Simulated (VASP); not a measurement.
# MoS2 (P-3m1) in VASP: further runs, part 2 of 2

VASP 6.6.1.

## Step 4: Single point, PBEsol

This run uses another cell than the first one, of 20.12 Å³/atom.

INCAR reads:

```
ALGO = Normal
EDIFF = 1E-6
ENCUT = 500
GGA = PS
GGA_COMPAT = F
ISIF = 2
ISMEAR = 1
LASPH = T
LCHARG = T
LELF = T
LREAL = F
LVHAR = T
LWAVE = F
NBANDS = 20
NELM = 120
PREC = Accurate
SIGMA = 0.1
```

KPOINTS reads:

```
k-points
0
Gamma
  10 10 5
```

POSCAR reads:

```
MoS2
1.0
    3.2907646979      0.0000000000      0.0000000000
   -1.6453818392      2.8498851331      0.0000000000
    0.0000000000      0.0000000000      6.4362784120
Mo S
1 2
Direct
    0.0000000000      0.0000000000      0.5000000000
    0.3333333333      0.6666666667      0.2553190000
    0.6666666667      0.3333333333      0.7446810000
```

Potentials or basis: VASP PAW PBE potentials, release 64 (Mo_sv, S).

The run is started by

```bash
> cat potpaw_PBE.64/Mo_sv/POTCAR potpaw_PBE.64/S/POTCAR > POTCAR
> mpirun -np 1 vasp_std > vasp.out
```

OUTCAR:

```text
EDIFF = 1E-6
   ENCUT = 500
   GGA = PS
   ISIF = 2
   ISMEAR = 1
   LASPH = T
   LREAL = F
   NELM = 120
   PREC = Accurate

 ion  position               nearest neighbor table
   1  0.000  0.000  0.500-   2 2.47   3 2.47   3 2.47   2 2.47   3 2.47   2 2.47
   2  0.333  0.667  0.255-   1 2.47   1 2.47   1 2.47
   3  0.667  0.333  0.745-   1 2.47   1 2.47   1 2.47

  LATTYP: Found a hexagonal cell.
 ALAT       =     3.2907646979
[... 746 lines left out ...]

  FORCE on cell =-STRESS in cart. coord.  units (eV):
  Direction    XX          YY          ZZ          XY          YZ          ZX
  --------------------------------------------------------------------------------------
  -------------------------------------------------------------------------------------
  Total       -4.0658924     -4.0658904     -2.9648102     -0.0000007      0.0000000      0.0000000
  in kB     -107.9213722   -107.9213197    -78.6952401     -0.0000193      0.0000000      0.0000000
  external PRESSURE =     -98.1793107 kB  Pullay stress =       0.0000000 kB

 VOLUME and BASIS-vectors are now :
 -----------------------------------------------------------------------------
  energy-cutoff  :      500.00
  volume of cell :       60.36
      direct lattice vectors                 reciprocal lattice vectors
     3.290764698  0.000000000  0.000000000     0.303880736  0.175445613  0.000000000
    -1.645381839  2.849885133  0.000000000     0.000000000  0.350891335  0.000000000
     0.000000000  0.000000000  6.436278412     0.000000000  0.000000000  0.155369289

 POSITION                                       TOTAL-FORCE (eV/Angst)
 -----------------------------------------------------------------------------------
      0.00000      0.00000      3.21814        -0.000000      0.000000      0.000000
      0.00000      1.89992      1.64330         0.000000      0.000000      0.827334
      1.64538      0.94996      4.79297        -0.000000     -0.000000     -0.827334
 -----------------------------------------------------------------------------------
    total drift:                                0.000000      0.000000      0.000000

  FREE ENERGIE OF THE ION-ELECTRON SYSTEM (eV)
  ---------------------------------------------------
  free  energy   TOTEN  =       -22.4272490903 eV

  energy  without entropy=      -22.4281017605  energy(sigma->0) =      -22.42753331
```

OSZICAR:

```text
N       E                     dE             d eps       ncg     rms          rms(c)
DAV:   1     0.184058504178E+03    0.18406E+03   -0.14501E+04  2536   0.117E+03
DAV:   2    -0.167569881986E+02   -0.20082E+03   -0.19605E+03  2856   0.304E+02
DAV:   3    -0.241380726112E+02   -0.73811E+01   -0.72821E+01  2904   0.552E+01
DAV:   4    -0.242304065641E+02   -0.92334E-01   -0.92197E-01  2804   0.646E+00
DAV:   5    -0.242319289700E+02   -0.15224E-02   -0.15218E-02  2948   0.814E-01    0.206E+01
DAV:   6    -0.231747881213E+02    0.10571E+01   -0.18777E+01  2400   0.221E+01    0.906E+00
DAV:   7    -0.225875714037E+02    0.58722E+00   -0.80839E+00  2392   0.139E+01    0.522E+00
DAV:   8    -0.224287359918E+02    0.15884E+00   -0.86922E-01  2596   0.494E+00    0.163E+00
DAV:   9    -0.224293143356E+02   -0.57834E-03   -0.34756E-02  2668   0.108E+00    0.615E-01
DAV:  10    -0.224275051322E+02    0.18092E-02   -0.22266E-02  2552   0.873E-01    0.201E-01
DAV:  11    -0.224272986444E+02    0.20649E-03   -0.10678E-03  2656   0.205E-01    0.767E-02
DAV:  12    -0.224272430442E+02    0.55600E-04   -0.15429E-04  2668   0.720E-02    0.485E-02
DAV:  13    -0.224272500897E+02   -0.70455E-05   -0.14303E-04  2484   0.675E-02    0.158E-02
DAV:  14    -0.224272490903E+02    0.99942E-06   -0.50451E-06  2784   0.141E-02
   1 F= -.22427249E+02 E0= -.22427533E+02  d E =0.852670E-03
```

stdout:

```text
POSCAR found type information on POSCAR MoS
 POSCAR found :  2 types and       3 ions
 scaLAPACK will be used
 -----------------------------------------------------------------------------
|                                                                             |
|                                                                             |
|     You enforced a specific xc type in the INCAR file but a different       |
|     I HOPE YOU KNOW WHAT YOU ARE DOING!                                     |
|                                                                             |
 -----------------------------------------------------------------------------

 LDA part: xc-table for (Slater+PW92), standard interpolation
 POSCAR, INCAR and KPOINTS ok, starting setup
 FFT: planning ... GRIDC
 FFT: planning ... GRID_SOFT
 FFT: planning ... GRID
 WAVECAR not read
 entering main loop
```

Run time: 38 s. Hardware: 1 thread of Intel Xeon (Emerald Rapids), shared host; peak memory 0.21 GiB.

What came out:

```
Free energy            : -22.4272 eV
Pressure               : -9.8 GPa
Largest force          : 0.827 eV/Å
Band gap on the k mesh : zero (bands 13 and 14 overlap by 0.77 eV)
```

Forces on the atoms (eV/Å):
```
Mo   0.000  0.000  0.000
S    0.000  0.000  0.827
S    0.000  0.000 -0.827
```

Levels at points of the mesh, in eV from the Fermi level:
```csv
k point,band 10,band 11,band 12,band 13,band 14,band 15,band 16,band 17
"(0.00, 0.00, 0.00)",-1.83,-1.03,-0.94,-0.94,-0.41,-0.41,2.90,2.90
"(0.50, 0.00, 0.00)",-3.92,-3.13,-1.78,-1.70,0.76,1.49,3.30,3.52
```

Caveat: the cell stands under tension; the PAW data sets were made with another functional, which shifts forces and pressure a little; this functional lacks dispersion, which binds layers or chains, so the pressure and a relaxed spacing across them are unreliable.

## Step 5: Overview

```csv
cell,gap on the mesh (eV),pressure (GPa),largest force (eV/Å)
"a = 3.195, b = 3.195, c = 6.249 Å, angles 90.0, 90.0, 120.0°, 3 atoms",none,0.7,0.53
"a = 3.259, b = 3.259, c = 6.375 Å, angles 90.0, 90.0, 120.0°, 3 atoms",none,-6.9,0.43
"a = 3.291, b = 3.291, c = 6.436 Å, angles 90.0, 90.0, 120.0°, 3 atoms",none,-9.8,0.83
```

Alike in all rows: task single point; level PBEsol; potentials or basis VASP PAW PBE potentials, release 64 (Mo_sv, S); no spin polarisation; k mesh 10 × 10 × 5; cutoff (eV) 500; smearing methfessel-paxton 0.1 eV.

Caveats: the PAW data sets were made with another functional, which shifts forces and pressure a little; this functional lacks dispersion, which binds layers or chains, so the pressure and a relaxed spacing across them are unreliable; the cell stands under tension (at least some runs).

Absolute energies hang on the potentials; compare differences alone.
